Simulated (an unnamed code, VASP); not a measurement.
**Cd: VASP beside the unnamed code**

```
Cd
1.0
     0.00000    2.54078    1.72697
     2.54078    0.00000    1.72697
     2.54078    2.54078    0.00000
Cd
1
Cartesian
  0.0000 0.0000 0.0000
```

Alike in both runs: task single point; functional PBE; k mesh 18 × 18 × 18; occupations gaussian, width 0.15 eV; no spin polarisation.

```csv
,VASP,unnamed code
version,VASP 6.6.1,unnamed code
potentials or method,"VASP PAW PBE potentials, release 64 (Cd)","scalar-relativistic, plane waves, PAW"
plane-wave cutoff (eV),520,420
valence electrons in the cell,12,20
```

|  | VASP | unnamed code | unnamed code less VASP |
| --- | --- | --- | --- |
| gap on the k mesh at the Fermi level (eV) | none | none | - |
| pressure (GPa) | 2.3 | 2.0 | -0.26 |
| traceless stress, the component that is largest in VASP (GPa) | -0.82 | -0.82 | -0.003 |

A gap of «none» marks a metal or a gap that the smearing closes. With one functional, cell and mesh, what is left measures potentials, basis and numerics. VASP's potentials hold 12 valence electrons a cell and the unnamed code's 20, so a difference there can come from the potentials and not from the codes.

Time and hardware:

- unnamed code: 5.7 s of wall time on 1 thread of an Arm Neoverse V2, started by `dft run input.yaml --threads 1 --pin off --max-ram 2048MiB --backend cpu --events-out ev --progress --plain --runs-dir out`.

Each run was timed once on a shared host, so it is rough. A time includes anything else that the run computed. The unnamed code was a development build. These times show the scale of the cost.
